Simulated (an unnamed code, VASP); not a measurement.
One calculation of KGe2, two programs

Contents of INCAR:

```
SYSTEM = KGe2
ALGO = Normal
EDIFF = 1E-6
ENCUT = 520
GGA = PE
ISIF = 2
ISMEAR = 0
LASPH = .TRUE.
LCHARG = .FALSE.
LREAL = .FALSE.
LWAVE = .FALSE.
NBANDS = 26
NELM = 100
PREC = Accurate
SIGMA = 0.1
```

The input KPOINTS:

```
k-points
0
G
  12 12 12
  0 0 0
```

File POSCAR:

```
KGe2
1.0
    2.0562729559      1.1871897446      6.1583613264
   -2.0562729559      1.1871897446      6.1583613264
    0.0000000000     -2.3743794893      6.1583613264
K Ge
1 2
Direct
    0.0000000000      0.0000000000      0.0000000000
    0.8094746890      0.8094746890      0.8094746890
    0.1905253110      0.1905253110      0.1905253110
```

Input for the unnamed code:

```yaml
crystal:
  lattice:
    - [2.0562729559, 1.1871897446, 6.1583613264]
    - [-2.0562729559, 1.1871897446, 6.1583613264]
    - [0.0, -2.3743794893, 6.1583613264]
  atoms:
    - { symbol: K, position: [0.0, 0.0, 0.0] }
    - { symbol: Ge, position: [0.809474689, 0.809474689, 0.809474689] }
    - { symbol: Ge, position: [0.190525311, 0.190525311, 0.190525311] }
basis:
  ecutwfc: 420
  ecutrho_ratio: 6
kpoints:
  mp_grid: { grid: [12, 12, 12] }
hamiltonian:
  xc: pbe
scf:
  occupations: { method: gaussian, width: 0.1 }
  mixing: { algorithm: broyden, beta: 0.5, ndim: 4 }
output:
  forces: true
  eigenvalues: true
  stress: true
```

Alike in both runs: task single point; functional PBE; k mesh 12 × 12 × 12; occupations gaussian, width 0.1 eV; no spin polarisation.

```csv
,VASP,unnamed code
version,VASP 6.6.1,unnamed code
potentials or method,"VASP PAW PBE potentials, release 64 (K_sv, Ge_d)","scalar-relativistic, plane waves, PAW"
plane-wave cutoff (eV),520,420
valence electrons in the cell,37,37
```

|  | VASP | unnamed code | unnamed code less VASP |
| --- | --- | --- | --- |
| gap on the k mesh at the Fermi level (eV) | none | none | - |
| pressure (GPa) | 0.0 | 0.0 | -0.01 |

A gap of «none» marks a metal or a gap that the smearing closes.

Cost of the runs:

|  | unnamed code | VASP |
| --- | --- | --- |
| wall time | 9.4 s | not given |
| run on | 1 thread | 1 core |
| processor | Intel Xeon 6975P-C (Granite Rapids) | Intel Xeon 6975P-C (Granite Rapids) |
| launch command | `dft run input.yaml --threads 1 --pin off --max-ram 2560MiB --backend cpu --events-out ev --progress --plain --runs-dir out` | `mpirun -np 1 vasp_std > vasp.out` |

Each time is that of a single run on a shared host, so it is rough. A time includes anything else that the run computed. The unnamed code was a development build.
